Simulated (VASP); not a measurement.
# CaCr2 (Fm-3m) in VASP: single point with PBE

Aim: the single point of CaCr2 with PBE.

Everything below comes from runs of VASP 6.6.1. Logs are shortened: lines on timing, memory, paths and dates and some standing lists are left out, and cuts for length are marked.

**1. The cell of the first run**

The structure is cubic, space group Fm-3m (No. 225). The conventional cell has a = 7.121 Å, b = 7.121 Å, c = 7.121 Å, α = 90.00°, β = 90.00°, γ = 90.00°. Ca (site symmetry m-3m) has 8 Cr at 3.08 Å within 4.1 Å. Cr (site symmetry -43m) has 4 Ca at 3.08 Å and 6 Cr at 3.56 Å within 4.1 Å.

**2. Single point, PBE, collinear spin, ferromagnetic start**

The input, INCAR:

```
SYSTEM = CaCr2
  ALGO = Normal
  EDIFF = 1E-6
  ENCUT = 500
  GGA = PE
  GGA_COMPAT = .FALSE.
  ISIF = 2
  ISMEAR = 0
  ISPIN = 2
  LASPH = .TRUE.
  LCHARG = .FALSE.
  LMAXMIX = 4
  LORBIT = 11
  LREAL = .FALSE.
  LWAVE = .FALSE.
  MAGMOM = 0.22 4.59 4.59
  NBANDS = 28
  NELM = 200
  PREC = Accurate
  SIGMA = 0.1
```

The input, KPOINTS:

```
k-points
0
G
  12 12 12
  0 0 0
```

The input, POSCAR:

```
CaCr2
1.0
    0.0000000000      3.5603151514      3.5603151514
    3.5603151514      0.0000000000      3.5603151514
    3.5603151514      3.5603151514      0.0000000000
Ca Cr
1 2
Direct
    0.0000000000      0.0000000000      0.0000000000
    0.2500000000      0.2500000000      0.2500000000
    0.7500000000      0.7500000000      0.7500000000
```

Potentials or basis: VASP PAW PBE potentials, release 64 (Ca_sv, Cr_pv).

Command:

```sh
cat potpaw_PBE.64/Ca_sv/POTCAR potpaw_PBE.64/Cr_pv/POTCAR > POTCAR
mpirun -np 1 vasp_std > vasp.out
```

OUTCAR:

```text
SYSTEM = CaCr2
   EDIFF = 1E-6
   ENCUT = 500
   GGA = PE
   ISIF = 2
   ISMEAR = 0
   ISPIN = 2
   LASPH = .TRUE.
   LORBIT = 11
   LREAL = .FALSE.
   NELM = 200
   PREC = Accurate

 ion  position               nearest neighbor table
   1  0.000  0.000  0.000-   3 3.08   3 3.08   3 3.08   2 3.08   3 3.08   2 3.08   2 3.08   2 3.08

   2  0.250  0.250  0.250-   1 3.08   1 3.08   1 3.08   1 3.08
   3  0.750  0.750  0.750-   1 3.08   1 3.08   1 3.08   1 3.08

  LATTYP: Found a face centered cubic cell.
 ALAT       =     7.1206303028

  Lattice vectors:

 A1 = (   0.0000000000,   3.5603151514,   3.5603151514)
 A2 = (   3.5603151514,   0.0000000000,   3.5603151514)
 A3 = (   3.5603151514,   3.5603151514,   0.0000000000)

Analysis of symmetry for initial positions (statically):
=====================================================================
 Subroutine PRICEL returns:
 Original cell was already a primitive cell.

 Routine SETGRP: Setting up the symmetry group for a
 face centered cubic supercell.

 Subroutine GETGRP returns: Found 48 space group operations
 (whereof 48 operations were pure point group operations)
 out of a pool of 48 trial point group operations.

The static configuration has the point symmetry O_h .

Analysis of symmetry for dynamics (positions and initial velocities):
=====================================================================
 Subroutine PRICEL returns:
 Original cell was already a primitive cell.

 Routine SETGRP: Setting up the symmetry group for a
 face centered cubic supercell.

 Subroutine GETGRP returns: Found 48 space group operations
 (whereof 48 operations were pure point group operations)
 out of a pool of 48 trial point group operations.

The dynamic configuration has the point symmetry O_h .

Analysis of structural, dynamic, and magnetic symmetry:
=====================================================================
 Subroutine PRICEL returns:
 Original cell was already a primitive cell.

 Routine SETGRP: Setting up the symmetry group for a
 face centered cubic supercell.

 Subroutine GETGRP returns: Found 48 space group operations
 (whereof 48 operations were pure point group operations)
 out of a pool of 48 trial point group operations.

The overall configuration has the point symmetry O_h .

 Subroutine INISYM returns: Found 48 space group operations
 (whereof 48 operations are pure point group operations),
 and found     1 'primitive' translations

----------------------------------------------------------------------------------------

                                     Primitive cell

  volume of cell :      90.2600

  direct lattice vectors                    reciprocal lattice vectors
     0.000000000  3.560315151  3.560315151    -0.140437006  0.140437006  0.140437006
     3.560315151  0.000000000  3.560315151     0.140437006 -0.140437006  0.140437006
     3.560315151  3.560315151  0.000000000     0.140437006  0.140437006 -0.140437006

  length of vectors
     5.035045973  5.035045973  5.035045973     0.243244030  0.243244030  0.243244030

  position of ions in fractional coordinates (direct lattice)
     0.000000000  0.000000000  0.000000000
     0.250000000  0.250000000  0.250000000
     0.750000000  0.750000000  0.750000000

  ion indices of the primitive-cell ions
   primitive index   ion index
                 1           1
                 2           2
                 3           3

----------------------------------------------------------------------------------------

 KPOINTS: k-points

Automatic generation of k-mesh.
 Grid dimensions read from file:
 generate k-points for:   12   12   12

 Generating k-lattice:

  Cartesian coordinates                     Fractional coordinates (reciprocal lattice)
    -0.011703084  0.011703084  0.011703084     0.083333333  0.000000000  0.000000000
     0.011703084 -0.011703084  0.011703084     0.000000000  0.083333333  0.000000000
     0.011703084  0.011703084 -0.011703084     0.000000000  0.000000000  0.083333333

  Length of vectors
     0.020270336  0.020270336  0.020270336

  Shift w.r.t. Gamma in fractional coordinates (k-lattice)
     0.000000000  0.000000000  0.000000000

 Subroutine IBZKPT returns following result:
 ===========================================

 Found     72 irreducible k-points:

 Following reciprocal coordinates:
            Coordinates               Weight
  0.000000  0.000000  0.000000      1.000000
  0.083333  0.000000  0.000000      8.000000
  0.166667  0.000000  0.000000      8.000000
  0.250000  0.000000  0.000000      8.000000
  0.333333  0.000000  0.000000      8.000000
  0.416667  0.000000  0.000000      8.000000
[... 16 lines left out ...]
  0.500000  0.166667  0.000000     24.000000
 -0.416667  0.166667  0.000000     24.000000
 [... further k-points ...]
   k-points           NKPTS =     72   k-points in BZ     NKDIM =     72   number of bands    NBANDS=     28
   number of dos      NEDOS =    301   number of ions     NIONS =      3
   total plane-waves  NPLWV =  64000
   dimension x,y,z NGX =    40 NGY =   40 NGZ =   40
   dimension x,y,z NGXF=    80 NGYF=   80 NGZF=   80
   ions per type =               1   2
   NGX,Y,Z   is equivalent  to a cutoff of  13.21, 13.21, 13.21 a.u.
   NGXF,Y,Z  is equivalent  to a cutoff of  26.41, 26.41, 26.41 a.u.
 SYSTEM =  CaCr2
   PREC   = accura    normal or accurate (medium, high low for compatibility)
   ISTART =      0    job   : 0-new  1-cont  2-samecut
   ICHARG =      2    charge: 1-file 2-atom 10-const
   ISPIN  =      2    spin polarized calculation?
   LNONCOLLINEAR =      F non collinear calculations
   LSORBIT =      F    spin-orbit coupling
   LASPH  =      T    aspherical Exc in radial PAW
   ENCUT  =  500.0 eV  36.75 Ry    6.06 a.u.   9.18  9.18  9.18*2*pi/ulx,y,z
   NELM   =    200;   NELMIN=  2; NELMDL= -5     # of ELM steps
   EDIFF  = 0.1E-05   stopping-criterion for ELM
   LREAL  =      F    real-space projection
   EDIFFG = 0.1E-04   stopping-criterion for IOM
   NSW    =      0    number of steps for IOM
   IBRION =     -1    ionic relax: 0-MD 1-quasi-New 2-CG
   NFREE  =      0    steps in history (QN), initial steepest desc. (CG)
   ISIF   =      2    stress and relaxation
   ISYM   =      2    0-nonsym 1-usesym 2-fastsym
   POTIM  = 0.5000    time-step for ionic-motion
   TEBEG  =    0.0;   TEEND  =   0.0 temperature during run
   PSTRESS=    0.0 pullay stress
   NELECT =      34.0000    total number of electrons
   NUPDOWN=      -1.0000    fix difference up-down
   EMIN   =  10.00;   EMAX   =-10.00  energy-range for DOS
   EFERMI =   0.00;   METHOD = LEGACY
   ISMEAR =     0;   SIGMA  =   0.10  broadening in eV -4-tet -1-fermi 0-gaus
   EFERMI_NEDOS =   21; number of points for ismear=-14 and -15
   IALGO  =     38    algorithm
   IMIX   =      4    mixing-type and parameters
     AMIX     =   0.40;   BMIX     =  1.00
     AMIX_MAG =   1.60;   BMIX_MAG =  1.00
  volume/ion in A,a.u.               =      30.09       203.03
  Fermi-wavevector in a.u.,A,eV,Ry     =   1.182323  2.234266 19.019407  1.397887
  Thomas-Fermi vector in A             =   2.318579
   LORBIT       =     11    0 simple, 1 ext, 2 COOP (PROOUT), +10 PAW based schemes
   GGA     = PE    functional components
   LHFCALC =     F    Hartree Fock is set to
   AEXX    =    0.0000 exact exchange contribution
   IVDW    =     0    specifies the selected vdW correction
   LEPSILON=     F    determine dielectric tensor
   LRPA    =     F    only Hartree local field effects (RPA)
 spin polarized calculation
 Gauss-broadening in eV      SIGMA  =   0.10
  energy-cutoff  :      500.00
  volume of cell :       90.26
 maximum number of plane-waves:      2305
 NGX is ok and might be reduce to    40

 number of electron      33.9999999 magnetization       9.7122907

 Free energy of the ion-electron system (eV)
  ---------------------------------------------------
  ext. energy  EPLUGINS =         0.00000000
  ---------------------------------------------------
  free energy    TOTEN  =       -16.12679823 eV

  energy without entropy =      -16.11451833  energy(sigma->0) =      -16.12065828

 E-fermi :   2.7741     XC(G=0):  -8.6815

 val. band max:        2.7712345268   @ k =  -0.1667   0.2500   0.0833
 cond. band min:       2.8004209451   @ k =  -0.4167   0.2500   0.0000
 fundamental gap:      0.0291864183
 Fermi energy:         2.7740848285

 spin component 1

 k-point     1 :       0.0000    0.0000    0.0000
  band No.  band energies     occupation
      1     -41.2496      1.00000
      2     -41.2496      1.00000
      3     -41.2496      1.00000
      4     -41.2396      1.00000
      5     -41.2396      1.00000
      6     -41.2396      1.00000
[... 20 lines left out ...]
     27       6.9879      0.00000
     28       8.8748      0.00000

 k-point     2 :       0.0833    0.0000    0.0000
  band No.  band energies     occupation
      1     -41.2495      1.00000
      2     -41.2494      1.00000
      3     -41.2494      1.00000
      4     -41.2398      1.00000
      5     -41.2397      1.00000
      6     -41.2397      1.00000
[... 20 lines left out ...]
     27       7.2136      0.00000
     28       8.7831      0.00000

 k-point     3 :       0.1667    0.0000    0.0000
  band No.  band energies     occupation
      1     -41.2490      1.00000
      2     -41.2490      1.00000
      3     -41.2490      1.00000
      4     -41.2404      1.00000
      5     -41.2402      1.00000
      6     -41.2402      1.00000
[... 616 lines left out ...]
      3     -41.2477      1.00000
      4     -41.2417      1.00000
      5     -41.2416      1.00000
      6     -41.2411      1.00000
[... 20 lines left out ...]
     27       6.3300      0.00000
     28       6.6410      0.00000

 k-point    24 :      -0.4167    0.1667    0.0000
  band No.  band energies     occupation
      1     -41.2497      1.00000
      2     -41.2469      1.00000
      3     -41.2464      1.00000
      4     -41.2430      1.00000
      5     -41.2428      1.00000
      6     -41.2401      1.00000
[... 20 lines left out ...]
     27       6.3978      0.00000
     28       6.8046      0.00000

 [... further k-points ...]

 spin component 2

 k-point     1 :       0.0000    0.0000    0.0000
  band No.  band energies     occupation
      1     -38.2573      1.00000
      2     -37.2749      1.00000
      3     -37.2749      1.00000
      4     -37.2749      1.00000
      5     -37.2628      1.00000
      6     -37.2628      1.00000
[... 20 lines left out ...]
     27       9.2913      0.00000
     28      10.6416      0.00000

 k-point     2 :       0.0833    0.0000    0.0000
  band No.  band energies     occupation
      1     -38.2575      1.00000
      2     -37.2748      1.00000
      3     -37.2747      1.00000
      4     -37.2747      1.00000
      5     -37.2630      1.00000
      6     -37.2630      1.00000
[... 20 lines left out ...]
     27       9.3831      0.00000
     28      10.0388      0.00000

 k-point     3 :       0.1667    0.0000    0.0000
  band No.  band energies     occupation
      1     -38.2580      1.00000
      2     -37.2742      1.00000
      3     -37.2742      1.00000
      4     -37.2742      1.00000
      5     -37.2636      1.00000
      6     -37.2636      1.00000
[... 616 lines left out ...]
      3     -37.2727      1.00000
      4     -37.2703      1.00000
      5     -37.2652      1.00000
      6     -37.2648      1.00000
[... 20 lines left out ...]
     27       7.2927      0.00000
     28       8.0281      0.00000

 k-point    24 :      -0.4167    0.1667    0.0000
  band No.  band energies     occupation
      1     -38.2602      1.00000
      2     -37.2737      1.00000
      3     -37.2712      1.00000
      4     -37.2692      1.00000
      5     -37.2668      1.00000
      6     -37.2663      1.00000
[... 20 lines left out ...]
     27       7.2585      0.00000
     28       7.9415      0.00000

 [... further k-points ...]

------------------------ aborting loop because EDIFF is reached ----------------------------------------

  FORCE on cell =-STRESS in cart. coord.  units (eV):
  Direction    XX          YY          ZZ          XY          YZ          ZX
  --------------------------------------------------------------------------------------
  -------------------------------------------------------------------------------------
  Total        0.0011109      0.0011109      0.0011109      0.0000000     -0.0000000      0.0000000
  in kB        0.0197201      0.0197201      0.0197201      0.0000000     -0.0000000      0.0000000
  external PRESSURE =       0.0197201 kB  Pullay stress =       0.0000000 kB

 VOLUME and BASIS-vectors are now :
 -----------------------------------------------------------------------------
  energy-cutoff  :      500.00
  volume of cell :       90.26
      direct lattice vectors                 reciprocal lattice vectors
     0.000000000  3.560315151  3.560315151    -0.140437006  0.140437006  0.140437006
     3.560315151  0.000000000  3.560315151     0.140437006 -0.140437006  0.140437006
     3.560315151  3.560315151  0.000000000     0.140437006  0.140437006 -0.140437006

 POSITION                                       TOTAL-FORCE (eV/Angst)
 -----------------------------------------------------------------------------------
      0.00000      0.00000      0.00000        -0.000000     -0.000000      0.000000
      1.78016      1.78016      1.78016         0.000000      0.000000      0.000000
      5.34047      5.34047      5.34047        -0.000000     -0.000000     -0.000000
 -----------------------------------------------------------------------------------
    total drift:                               -0.000000     -0.000000      0.000000

  FREE ENERGIE OF THE ION-ELECTRON SYSTEM (eV)
  ---------------------------------------------------
  free  energy   TOTEN  =       -16.1267982259 eV

  energy  without entropy=      -16.1145183303  energy(sigma->0) =      -16.12065828

 total charge

# of ion       s       p       d       tot
------------------------------------------
    1        2.080   5.841   0.269   8.190
    2        0.321   6.068   4.087  10.477
    3        0.321   6.068   4.087  10.477
--------------------------------------------------
tot          2.723  17.978   8.443  29.144

 magnetization (x)

# of ion       s       p       d       tot
------------------------------------------
    1        0.005   0.028   0.110   0.143
    2        0.057   0.039   3.956   4.052
    3        0.057   0.039   3.956   4.052
--------------------------------------------------
tot          0.119   0.106   8.022   8.247
```

Run time: 5.7 min. Hardware: 1 thread of Intel Xeon 8259CL, shared host; peak memory 0.46 GiB.

Results:

| Item | Value |
| --- | --- |
| Free energy | -16.1268 eV |
| Pressure | 0.0 GPa |
| Net moment | 9.71 μB per cell |
| Site moments | Ca +0.14; Cr +4.05 μB |
| Valence electrons inside the program's atomic spheres | Ca 8.19; Cr 10.48 |

Levels at points of the mesh, in eV from the Fermi level:
Spin up:
```csv
k point,band 18,band 19,band 20,band 21,band 22,band 23,band 24,band 25,band 26,band 27
"(0.00, 0.00, 0.00)",-1.03,-1.03,-0.49,-0.49,0.94,0.94,0.94,3.68,3.68,4.21
"(0.50, 0.00, 0.00)",-1.42,-1.42,-1.19,-1.19,-1.17,1.90,1.90,3.11,3.67,3.67
"(0.50, 0.50, 0.00)",-1.21,-1.21,-0.87,-0.51,-0.05,0.58,0.84,0.84,3.38,3.45
```
Spin down:
```csv
k point,band 9,band 10,band 11,band 12,band 13,band 14,band 15,band 16
"(0.00, 0.00, 0.00)",-22.09,-22.09,-4.04,0.60,0.60,1.24,1.24,1.24
"(0.50, 0.00, 0.00)",-22.09,-22.09,-1.98,-1.53,0.75,0.75,1.37,1.47
"(0.50, 0.50, 0.00)",-22.09,-22.09,-1.35,-0.89,-0.29,0.24,1.40,1.73
```
